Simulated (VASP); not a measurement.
# CdS (P3m1) in VASP: further runs

Aim: see how the results for CdS move with the level of theory and the settings. Levels: PBE-based screened hybrid with 25 % exact exchange, PBEsol+D3(BJ). Tasks: single point, relaxation of cell and atoms.

Program: VASP 6.6.1. These are calculated values, not measurements. Logs are shortened: lines on timing, memory, paths and dates and some standing lists are left out, and cuts for length are marked.

## Step 1: The cell of the first run

The structure is trigonal, space group P3m1 (No. 156). The conventional cell has a = 4.261 Å, b = 4.261 Å, c = 5.804 Å, α = 90.00°, β = 90.00°, γ = 120.00°. Within 3.2 Å of Cd (site symmetry 3m) lie 3 S at 2.46 Å. S (site symmetry 3m) has 3 Cd at 2.46 Å within 3.2 Å.

## Step 2: Single point, PBE-based screened hybrid with 25 % exact exchange

File POSCAR:

```
CdS
1.0
    4.2611695877      0.0000000000      0.0000000000
   -2.1305847939      3.6902811128      0.0000000000
    0.0000000000      0.0000000000      5.8041729400
Cd S
1 1
Direct
    0.0000000000      0.0000000000      0.4426919200
    0.6666666667      0.3333333333      0.4343080800
```

File INCAR.step1:

```
SYSTEM = CdS
ALGO     = Normal         ! electronic algorithm
EDIFF    = 1E-5           ! SCF threshold, eV
ENCUT    = 520            ! plane-wave cutoff, eV
GGA      = PE             ! functional
ISIF     = 2              ! what is computed and relaxed
ISMEAR   = -1             ! smearing method
LASPH    = .TRUE.         ! aspherical terms in the spheres
LREAL    = .FALSE.        ! projectors in reciprocal space
LWAVE    = .TRUE.         ! write WAVECAR
NBANDS   = 16             ! bands
NELM     = 80             ! most SCF steps
PREC     = Accurate       ! precision mode
SIGMA    = 0.05           ! smearing width, eV
```

File INCAR.step2:

```
SYSTEM = CdS
AEXX     = 0.25           ! exact-exchange fraction
ALGO     = Normal         ! electronic algorithm
EDIFF    = 1E-6           ! SCF threshold, eV
ENCUT    = 520            ! plane-wave cutoff, eV
GGA      = PE             ! functional
HFSCREEN = 0.4            ! screening, 1/A
ISIF     = 2              ! what is computed and relaxed
ISMEAR   = -1             ! smearing method
ISTART   = 1            
LASPH    = .TRUE.         ! aspherical terms in the spheres
LCHARG   = .TRUE.         ! write CHGCAR
LELF     = .TRUE.         ! ELF
LHFCALC  = .TRUE.         ! exact exchange
LREAL    = .FALSE.        ! projectors in reciprocal space
LVHAR    = .TRUE.       
LWAVE    = .FALSE.        ! write WAVECAR
NBANDS   = 16             ! bands
NELM     = 80             ! most SCF steps
PREC     = Accurate       ! precision mode
PRECFOCK = Normal       
SIGMA    = 0.05           ! smearing width, eV
```

File KPOINTS:

```
k-points
0
G
  4 4 3
  0 0 0
```

Potentials or basis: VASP PAW PBE potentials, release 64 (Cd, S).

Command:

```sh
$ cat potpaw_PBE.64/Cd/POTCAR potpaw_PBE.64/S/POTCAR > POTCAR
$ cp INCAR.step1 INCAR
$ mpirun -np 1 vasp_std > vasp.out
$ cp INCAR.step2 INCAR
$ mpirun -np 1 vasp_std > vasp.out
```

OUTCAR:

```text
SYSTEM = CdS
   AEXX = 0.25
   EDIFF = 1E-6
   ENCUT = 520
   GGA = PE
   HFSCREEN = 0.4
   ISIF = 2
   ISMEAR = -1
   ISTART = 1
   LASPH = .TRUE.
   LHFCALC = .TRUE.
   LREAL = .FALSE.
   NELM = 80
   PREC = Accurate
   PRECFOCK = Normal

 ion  position               nearest neighbor table
   1  0.000  0.000  0.443-   2 2.46   2 2.46   2 2.46
   2  0.667  0.333  0.434-   1 2.46   1 2.46   1 2.46

  LATTYP: Found a hexagonal cell.
 ALAT       =     4.2611695877
 C/A-ratio  =     1.3621079426

  Lattice vectors:

 A1 = (   4.2611695877,   0.0000000000,   0.0000000000)
 A2 = (  -2.1305847939,   3.6902811128,   0.0000000000)
 A3 = (   0.0000000000,   0.0000000000,   5.8041729400)

Analysis of symmetry for initial positions (statically):
=====================================================================
 Subroutine PRICEL returns:
 Original cell was already a primitive cell.

 Routine SETGRP: Setting up the symmetry group for a
 hexagonal supercell.

 Subroutine GETGRP returns: Found  6 space group operations
 (whereof  6 operations were pure point group operations)
 out of a pool of 24 trial point group operations.

The static configuration has the point symmetry C_3v.

Analysis of symmetry for dynamics (positions and initial velocities):
=====================================================================
 Subroutine PRICEL returns:
 Original cell was already a primitive cell.

 Routine SETGRP: Setting up the symmetry group for a
 hexagonal supercell.

 Subroutine GETGRP returns: Found  6 space group operations
 (whereof  6 operations were pure point group operations)
 out of a pool of 24 trial point group operations.

The dynamic configuration has the point symmetry C_3v.

 Subroutine INISYM returns: Found  6 space group operations
 (whereof  6 operations are pure point group operations),
 and found     1 'primitive' translations

----------------------------------------------------------------------------------------

                                     Primitive cell

  volume of cell :      91.2701

  direct lattice vectors                    reciprocal lattice vectors
     4.261169588  0.000000000  0.000000000     0.234677353  0.135491033  0.000000000
[... 73 lines left out ...]
   NSW    =      0    number of steps for IOM
   IBRION =     -1    ionic relax: 0-MD 1-quasi-New 2-CG
   NFREE  =      0    steps in history (QN), initial steepest desc. (CG)
   ISIF   =      2    stress and relaxation
   ISYM   =      3    0-nonsym 1-usesym 2-fastsym
   POTIM  = 0.5000    time-step for ionic-motion
   TEBEG  =    0.0;   TEEND  =   0.0 temperature during run
   PSTRESS=    0.0 pullay stress
   NELECT =      18.0000    total number of electrons
   NUPDOWN=      -1.0000    fix difference up-down
   EMIN   =  10.00;   EMAX   =-10.00  energy-range for DOS
   EFERMI =   0.00;   METHOD = LEGACY
   ISMEAR =    -1;   SIGMA  =   0.05  broadening in eV -4-tet -1-fermi 0-gaus
   EFERMI_NEDOS =   21; number of points for ismear=-14 and -15
   IALGO  =     38    algorithm
   IMIX   =      1    mixing-type and parameters
     AMIX     =   0.40;   BMIX     =  1.00
     AMIX_MAG =   1.60;   BMIX_MAG =  1.00
  volume/ion in A,a.u.               =      45.64       307.96
  Fermi-wavevector in a.u.,A,eV,Ry     =   0.952919  1.800756 12.354841  0.908055
  Thomas-Fermi vector in A             =   2.081527
   LORBIT       =      0    0 simple, 1 ext, 2 COOP (PROOUT), +10 PAW based schemes
   GGA     = PE    functional components
   LHFCALC =     T    Hartree Fock is set to
   PRECFOCK=normal    Normal, Fast or Accurate (Low or Medium for compatibility)
   ENCUT4O =  -1.0   cutoff for four orbital integrals eV
   NKREDX  =     1    reduce k-point grid by
   NKREDY  =     1    reduce k-point grid by
   NKREDZ  =     1    reduce k-point grid by
   AEXX    =    0.2500 exact exchange contribution
   HFSCREEN=    0.4000 screening length (either q_TF or 0.3 A-1)
   HFSCREENC=   0.4000 screening length for correlation (either q_TF or 0.3 A-1)
   ENCUTFOCK=  -1.0 apply spherical cutoff to Coloumb kernel
   IVDW    =     0    specifies the selected vdW correction
   LEPSILON=     F    determine dielectric tensor
   LRPA    =     F    only Hartree local field effects (RPA)
 non-spin polarized calculation
  energy-cutoff  :      520.00
  volume of cell :       91.27
 maximum number of plane-waves:      2466
 NGX is ok and might be reduce to    32

 number of electron      18.0000002 magnetization

 Free energy of the ion-electron system (eV)
  ---------------------------------------------------
  ext. energy  EPLUGINS =         0.00000000
  ---------------------------------------------------
  free energy    TOTEN  =        -6.63174760 eV

  energy without entropy =       -6.63174760  energy(sigma->0) =       -6.63174760

 E-fermi :  -1.3944     XC(G=0):  -5.3967

 val. band max:       -2.4939817340   @ k =   0.0000   0.0000   0.3333
 cond. band min:      -0.3785404691   @ k =   0.0000   0.0000   0.0000
 fundamental gap:      2.1154412649
 Fermi energy:        -1.3943568281

 k-point     1 :       0.0000    0.0000    0.0000
  band No.  band energies     occupation
      1     -15.0760      2.00000
      2     -11.1238      2.00000
      3     -11.1238      2.00000
      4     -10.6661      2.00000
      5     -10.6661      2.00000
      6     -10.4157      2.00000
[... 148 lines left out ...]
      3     -10.8183      2.00000
      4     -10.7570      2.00000
      5     -10.6934      2.00000
      6     -10.1254      2.00000
[... 8 lines left out ...]
     15       8.1594      0.00000
     16       9.5279      0.00000

------------------------ aborting loop because EDIFF is reached ----------------------------------------

  FORCE on cell =-STRESS in cart. coord.  units (eV):
  Direction    XX          YY          ZZ          XY          YZ          ZX
  --------------------------------------------------------------------------------------
  -------------------------------------------------------------------------------------
  Total       -0.3517410     -0.3517410      0.0108172      0.0000000      0.0000000      0.0000000
  in kB       -6.1745442     -6.1745442      0.1898875      0.0000000      0.0000000      0.0000000
  external PRESSURE =      -4.0530670 kB  Pullay stress =       0.0000000 kB

 VOLUME and BASIS-vectors are now :
 -----------------------------------------------------------------------------
  energy-cutoff  :      520.00
  volume of cell :       91.27
      direct lattice vectors                 reciprocal lattice vectors
     4.261169588  0.000000000  0.000000000     0.234677353  0.135491033  0.000000000
    -2.130584794  3.690281113  0.000000000     0.000000000  0.270982066  0.000000000
     0.000000000  0.000000000  5.804172940     0.000000000  0.000000000  0.172289835

 POSITION                                       TOTAL-FORCE (eV/Angst)
 -----------------------------------------------------------------------------------
      0.00000      0.00000      2.56946         0.000000     -0.000000     -0.011567
      2.13058      1.23009      2.52080        -0.000000      0.000000      0.011567
 -----------------------------------------------------------------------------------
    total drift:                               -0.000098      0.000059     -0.000181

  FREE ENERGIE OF THE ION-ELECTRON SYSTEM (eV)
  ---------------------------------------------------
  free  energy   TOTEN  =        -6.6317476011 eV

  energy  without entropy=       -6.6317476010  energy(sigma->0) =       -6.63174760
```

OSZICAR.step1:

```text
N       E                     dE             d eps       ncg     rms          rms(c)
DAV:   1     0.112310905174E+03    0.11231E+03   -0.79186E+03   288   0.938E+02
DAV:   2    -0.457364801360E+00   -0.11277E+03   -0.10766E+03   368   0.238E+02
DAV:   3    -0.636457328079E+01   -0.59072E+01   -0.58926E+01   336   0.565E+01
DAV:   4    -0.642136808350E+01   -0.56795E-01   -0.56780E-01   392   0.542E+00
DAV:   5    -0.642250135043E+01   -0.11333E-02   -0.11332E-02   352   0.710E-01    0.754E+00
DAV:   6    -0.565595802667E+01    0.76654E+00   -0.12637E+00   416   0.126E+01    0.595E+00
DAV:   7    -0.561904784660E+01    0.36910E-01   -0.30201E-01   336   0.360E+00    0.292E+00
DAV:   8    -0.561802658157E+01    0.10213E-02   -0.31250E-02   376   0.209E+00    0.326E-01
DAV:   9    -0.561774968688E+01    0.27689E-03   -0.35049E-03   360   0.765E-01    0.131E-01
DAV:  10    -0.561816374093E+01   -0.41405E-03   -0.44752E-04   368   0.158E-01    0.115E-01
DAV:  11    -0.561842709844E+01   -0.26336E-03   -0.32268E-04   336   0.122E-01    0.470E-02
DAV:  12    -0.561841558984E+01    0.11509E-04   -0.33142E-05   376   0.679E-02    0.115E-02
DAV:  13    -0.561841751672E+01   -0.19269E-05   -0.50314E-06   296   0.147E-02
   1 F= -.56184175E+01 E0= -.56184175E+01  d E =-.777903E-07
```

Wall time 9.2 min (1 thread of Intel Xeon Platinum 8259CL at 2.50GHz (Skylake/Cascade Lake), shared host); peak memory 0.33 GiB.

What came out:

```
Free energy            : -6.6317 eV
Pressure               : -0.4 GPa
Largest force          : 0.012 eV/Å
Band gap on the k mesh : 2.12 eV
```

Forces in eV/Å, atoms in the order of the input:
```
Cd   0.000  0.000 -0.012
S    0.000  0.000  0.012
```

Caveat: the k points lie up to 0.43 Å⁻¹ apart; the PAW data sets were made with another functional, which shifts forces and pressure a little.

## Step 3: Single point, PBE-based screened hybrid with 25 % exact exchange

POSCAR is that of step 2.

File INCAR.step1:

```
ALGO = Normal
EDIFF = 1E-5
ENCUT = 520
GGA = PE
ISIF = 2
ISMEAR = -1
LASPH = T
LCHARG = F
LREAL = F
LWAVE = T
NBANDS = 16
NELM = 100
PREC = Accurate
SIGMA = 0.05
```

File INCAR.step2:

```
AEXX = 0.25
ALGO = Normal
EDIFF = 1E-6
ENCUT = 520
GGA = PE
HFSCREEN = 0.6
ISIF = 2
ISMEAR = -1
ISTART = 1
LASPH = T
LCHARG = F
LHFCALC = T
LREAL = F
LWAVE = F
NBANDS = 16
NELM = 100
PREC = Accurate
PRECFOCK = Normal
SIGMA = 0.05
```

File KPOINTS:

```
k-points
0
Gamma
  4 4 3
```

Potentials or basis: VASP PAW PBE potentials, release 64 (Cd, S).

Command:

```sh
$ cat potpaw_PBE.64/Cd/POTCAR potpaw_PBE.64/S/POTCAR > POTCAR
$ cp INCAR.step1 INCAR
$ mpirun -np 1 vasp_std > vasp.out
$ cp INCAR.step2 INCAR
$ mpirun -np 1 vasp_std > vasp.out
```

Wall time 7.9 min (1 thread of Intel Xeon Platinum 8259CL at 2.50GHz (Skylake/Cascade Lake), shared host); peak memory 0.33 GiB.

Results (log left out):

| Quantity | Value |
| --- | --- |
| Free energy | -6.2897 eV |
| Pressure | -0.2 GPa |
| Largest force | 0.007 eV/Å |
| Band gap on the k mesh | 1.88 eV |

Forces in eV/Å, atoms in the order of the input:
```
Cd   0.000  0.000 -0.007
S    0.000  0.000  0.007
```

Stress tensor (GPa, compression positive):
```
-0.37  0.00  0.00
 0.00 -0.37  0.00
 0.00  0.00  0.01
```

Levels at points of the mesh, in eV from the valence-band top:
| k point | band 5 | band 6 | band 7 | band 8 | band 9 | band 10 | band 11 | band 12 | band 13 | band 14 |
| --- | --- | --- | --- | --- | --- | --- | --- | --- | --- | --- |
| (0.00, 0.00, 0.00) | -8.00 | -7.76 | -1.08 | 0.00 | 0.00 | 1.88 | 5.88 | 7.39 | 7.39 | 7.41 |
| (0.50, 0.00, 0.00) | -8.02 | -7.53 | -3.62 | -1.31 | -0.20 | 4.12 | 5.52 | 7.10 | 7.71 | 10.53 |

Caveat: the k points lie up to 0.43 Å⁻¹ apart; the PAW data sets were made with another functional, which shifts forces and pressure a little. A k mesh can miss the band edges.

(Part 1 of 2 ends here.)

The gap in the log of VASP goes by the Fermi energy; the results here count the filled bands.